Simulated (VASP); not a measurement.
# GaN (P1) in VASP: single point with r2SCAN

Aim: the single point of GaN with r2SCAN.

All numbers are computed with VASP 6.6.1; they aren't measurements. Logs are shortened: lines on timing, memory, paths and dates and some standing lists are left out, and cuts for length are marked.

**1. The cell of the first run**

The typed cell holds 2 atoms: a = 2.957 Å, b = 2.957 Å, c = 2.949 Å, α = 59.46°, β = 61.18°, γ = 58.98°.

**2. Single point, r2SCAN (atoms moved at random and the cell strained at random)**

The input, POSCAR:

```
GaN
1.0
   -0.0038861277      2.0540747177      2.1272065164
    2.0818754774      0.0232740615      2.1000463272
    2.1122385190      2.0572775702     -0.0070889802
Ga N
1 1
Direct
    0.0029060033     -0.0063576140     -0.0067182301
    0.4970939967      0.5063576140      0.5067182301
```

The input, INCAR.step1:

```
PREC = Accurate
ENCUT = 910
ISMEAR = 0
SIGMA = 0.02
LREAL = F
LASPH = T
NELM = 120
NBANDS = 16
GGA = PE
ALGO = Normal
EDIFF = 1E-5
LWAVE = T
LCHARG = F
GGA_COMPAT = F
```

The input, INCAR.step2:

```
PREC = Accurate
ENCUT = 910
EDIFF = 1E-6
ISMEAR = 0
SIGMA = 0.02
LREAL = F
LASPH = T
NELM = 120
ALGO = Normal
ISIF = 2
LWAVE = F
LCHARG = F
METAGGA = R2SCAN
LMIXTAU = T
NBANDS = 16
ISTART = 1
GGA_COMPAT = F
```

The input, KPOINTS:

```
regular mesh
0
Gamma
  12 12 12
```

Potentials or basis: VASP PAW PBE potentials, release 64 (Ga_d, N_h).

Started as:

```bash
$ cat potpaw_PBE.64/Ga_d/POTCAR potpaw_PBE.64/N_h/POTCAR > POTCAR
$ cp INCAR.step1 INCAR
$ mpirun -np 1 vasp_std > vasp.out
$ cp INCAR.step2 INCAR
$ mpirun -np 1 vasp_std > vasp.out
```

OUTCAR:

```text
PREC = Accurate
   ENCUT = 910
   EDIFF = 1E-6
   ISMEAR = 0
   LREAL = F
   LASPH = T
   NELM = 120
   ISIF = 2
   METAGGA = R2SCAN
   ISTART = 1

 ion  position               nearest neighbor table
   1  0.003  0.994  0.993-   2 2.03   2 2.04   2 2.06   2 2.10   2 2.13   2 2.15
   2  0.497  0.506  0.507-   1 2.03   1 2.04   1 2.06   1 2.10   1 2.13   1 2.15

  LATTYP: Found a triclinic cell.
 ALAT       =     5.1827522127
 B/A-ratio  =     0.5799100466
 C/A-ratio  =     1.6861525696
 COS(alpha) =     0.0009125707
 COS(beta)  =     0.4727263794
 COS(gamma) =     0.8714781232

  Lattice vectors:

 A1 = (   2.1200107744,  -2.0508718652,  -4.2615020130)
 A2 = (   2.1161246467,   0.0032028525,  -2.1342954966)
 A3 = (  -2.1348293052,  -8.1994305143,  -2.1401887452)

Analysis of symmetry for initial positions (statically):
=====================================================================
 Subroutine PRICEL returns:
 Original cell was already a primitive cell.

 Routine SETGRP: Setting up the symmetry group for a
 triclinic supercell.

 Subroutine GETGRP returns: Found  1 space group operations
 (whereof  1 operations were pure point group operations)
 out of a pool of  2 trial point group operations.

The static configuration has the point symmetry C_1 .

Analysis of symmetry for dynamics (positions and initial velocities):
=====================================================================
 Subroutine PRICEL returns:
 Original cell was already a primitive cell.

 Routine SETGRP: Setting up the symmetry group for a
 triclinic supercell.

 Subroutine GETGRP returns: Found  1 space group operations
 (whereof  1 operations were pure point group operations)
 out of a pool of  2 trial point group operations.

The dynamic configuration has the point symmetry C_1 .

 Subroutine INISYM returns: Found  1 space group operations
 (whereof  1 operations are pure point group operations),
 and found     1 'primitive' translations

----------------------------------------------------------------------------------------

                                     Primitive cell

  volume of cell :      18.1648

  direct lattice vectors                    reciprocal lattice vectors
[... 78 lines left out ...]
   PREC   = accura    normal or accurate (medium, high low for compatibility)
   ISTART =      1    job   : 0-new  1-cont  2-samecut
   ICHARG =      0    charge: 1-file 2-atom 10-const
   ISPIN  =      1    spin polarized calculation?
   LNONCOLLINEAR =      F non collinear calculations
   LSORBIT =      F    spin-orbit coupling
   LASPH  =      T    aspherical Exc in radial PAW
   ENCUT  =  910.0 eV  66.88 Ry    8.18 a.u.   7.27  7.27  7.25*2*pi/ulx,y,z
   NELM   =    120;   NELMIN=  2; NELMDL=  0     # of ELM steps
   EDIFF  = 0.1E-05   stopping-criterion for ELM
   LREAL  =      F    real-space projection
   EDIFFG = 0.1E-04   stopping-criterion for IOM
   NSW    =      0    number of steps for IOM
   IBRION =     -1    ionic relax: 0-MD 1-quasi-New 2-CG
   NFREE  =      0    steps in history (QN), initial steepest desc. (CG)
   ISIF   =      2    stress and relaxation
   ISYM   =      2    0-nonsym 1-usesym 2-fastsym
   POTIM  = 0.5000    time-step for ionic-motion
   TEBEG  =    0.0;   TEEND  =   0.0 temperature during run
   PSTRESS=    0.0 pullay stress
   NELECT =      18.0000    total number of electrons
   NUPDOWN=      -1.0000    fix difference up-down
   EMIN   =  10.00;   EMAX   =-10.00  energy-range for DOS
   EFERMI =   0.00;   METHOD = LEGACY
   ISMEAR =     0;   SIGMA  =   0.02  broadening in eV -4-tet -1-fermi 0-gaus
   EFERMI_NEDOS =   21; number of points for ismear=-14 and -15
   IALGO  =     38    algorithm
   IMIX   =      4    mixing-type and parameters
     AMIX     =   0.40;   BMIX     =  1.00
     AMIX_MAG =   1.60;   BMIX_MAG =  1.00
  volume/ion in A,a.u.               =       9.08        61.29
  Fermi-wavevector in a.u.,A,eV,Ry     =   1.632132  3.084283 36.243963  2.663856
  Thomas-Fermi vector in A             =   2.724154
   LORBIT       =      0    0 simple, 1 ext, 2 COOP (PROOUT), +10 PAW based schemes
   METAGGA = R2SCAN    functional components
   LHFCALC =     F    Hartree Fock is set to
   AEXX    =    0.0000 exact exchange contribution
   IVDW    =     0    specifies the selected vdW correction
   LEPSILON=     F    determine dielectric tensor
   LRPA    =     F    only Hartree local field effects (RPA)
 non-spin polarized calculation
 Gauss-broadening in eV      SIGMA  =   0.02
  energy-cutoff  :      910.00
  volume of cell :       18.16
 maximum number of plane-waves:      1152
 NGX is ok and might be reduce to    30
   NGX = 15   NGY = 15   NGZ = 15

 number of electron      18.0000001 magnetization

 Free energy of the ion-electron system (eV)
  ---------------------------------------------------
  ext. energy  EPLUGINS =         0.00000000
  ---------------------------------------------------
  free energy    TOTEN  =       -20.93344434 eV

  energy without entropy =      -20.93344434  energy(sigma->0) =      -20.93344434

 E-fermi :   8.8106     XC(G=0): -14.4108

 val. band max:        8.5926603854   @ k =   0.1667   0.1667   0.3333
 cond. band min:       9.6804959870   @ k =   0.5000  -0.0000   0.5000
 fundamental gap:      1.0878356016
 Fermi energy:         8.8105529249

 k-point     1 :       0.0000    0.0000    0.0000
  band No.  band energies     occupation
      1      -9.9544      2.00000
      2      -5.8617      2.00000
      3      -5.8523      2.00000
      4      -5.8387      2.00000
      5      -5.7949      2.00000
      6      -5.7468      2.00000
[... 433 lines left out ...]
      3      -5.8705      2.00000
      4      -5.8319      2.00000
      5      -5.6460      2.00000
      6      -5.5735      2.00000
[... 8 lines left out ...]
     15      30.8524      0.00000
     16      31.7402      0.00000

 [... further k-points ...]
[... 5 lines left out ...]
  --------------------------------------------------------------------------------------
  -------------------------------------------------------------------------------------
  Total        1.1314985      1.7216277      0.7217737     -0.3641782     -0.2629353      0.4175504
  in kB       99.8007285    151.8514655     63.6620778    -32.1213420    -23.1914891     36.8288935
  external PRESSURE =     105.1047573 kB  Pullay stress =       0.0000000 kB

 VOLUME and BASIS-vectors are now :
 -----------------------------------------------------------------------------
  energy-cutoff  :      910.00
  volume of cell :       18.16
      direct lattice vectors                 reciprocal lattice vectors
    -0.003886128  2.054074718  2.127206516    -0.237852385  0.245009847  0.233078989
     2.081875477  0.023274061  2.100046327     0.241720984 -0.247354098  0.239291838
     2.112238519  2.057277570 -0.007088980     0.234747488  0.244249201 -0.235423240

 POSITION                                       TOTAL-FORCE (eV/Angst)
 -----------------------------------------------------------------------------------
      4.16668      2.07255      2.08584         0.185048      0.114044      0.027947
      2.12255      2.07531      2.11720        -0.185048     -0.114044     -0.027947
 -----------------------------------------------------------------------------------
    total drift:                                0.000679      0.001072     -0.007785

  FREE ENERGIE OF THE ION-ELECTRON SYSTEM (eV)
  ---------------------------------------------------
  free  energy   TOTEN  =       -20.9334443424 eV

  energy  without entropy=      -20.9334443424  energy(sigma->0) =      -20.93344434
```

Wall time 15 min (1 thread of Intel Xeon 6975P-C (Granite Rapids), shared host); peak memory 0.64 GiB.

What came out:

* Free energy: -20.9334 eV
* Pressure: 10.5 GPa
* Largest force: 0.219 eV/Å
* Band gap on the k mesh: 1.09 eV (least direct gap 3.59 eV)

Forces on the atoms (eV/Å):
```
Ga   0.185  0.114  0.028
N   -0.185 -0.114 -0.028
```

Stress tensor (GPa, compression positive):
```
 9.98 -3.21  3.68
-3.21 15.19 -2.32
 3.68 -2.32  6.37
```

Caveat: the cell differs from its parent crystal (atoms moved at random and the cell strained at random); the stress differs along the axes, from 6 to 15 GPa; the PAW data sets were made with another functional, which shifts forces and pressure a little. A k mesh can miss the band edges.
